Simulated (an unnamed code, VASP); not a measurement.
# Two plane-wave programs on LiSi3N2

```xyz
6
Lattice="4.2322 0.0000 0.0000 -2.1161 3.6652 0.0000 0.0000 0.0000 5.4304" Properties=species:S:1:pos:R:3 pbc="T T T"
Li    0.0000    2.4434    2.7152
Si    0.0000    0.0000    3.8429
Si    0.0000    0.0000    1.5874
Si    2.1161    1.2217    0.0000
N     0.0000    2.4434    0.9932
N     0.0000    2.4434    4.4371
```

Alike in both runs: task single point; functional PBE; k mesh 6 × 6 × 4; occupations gaussian, width 0.1 eV; no spin polarisation.

|  | VASP | unnamed code |
| --- | --- | --- |
| version | VASP 6.6.1 | unnamed code |
| potentials or method | VASP PAW PBE potentials, release 64 (Li_sv, Si, N) | scalar-relativistic, plane waves, PAW |
| plane-wave cutoff (eV) | 520 | 420 |
| valence electrons in the cell | 25 | 25 |

```csv
,VASP,unnamed code,unnamed code less VASP
gap on the k mesh at the Fermi level (eV),none,none,-
rms of the force components (eV/Å),1.622,1.603,-0.0184
```

Atom by atom the forces differ by 0.027 eV/Å (rms over components). A gap of «none» marks a metal or a gap that the smearing closes. With one functional, cell and mesh, what is left measures potentials, basis and numerics.

Noted on VASP's run: the cutoff is under 1.25 times that of the potentials, so the pressure is a little rough.

Run times:

- unnamed code: 7.5 s of wall time on 1 thread of an AMD EPYC (Zen 3), started by `dft run input.yaml --threads 1 --pin off --max-ram 2560MiB --backend cpu --events-out ev --progress --plain --runs-dir out`.

Each time is that of a single run on a host shared with other jobs, which can slow it. A time includes anything else that the run computed. The unnamed code was a development build. These times show the scale of the cost.
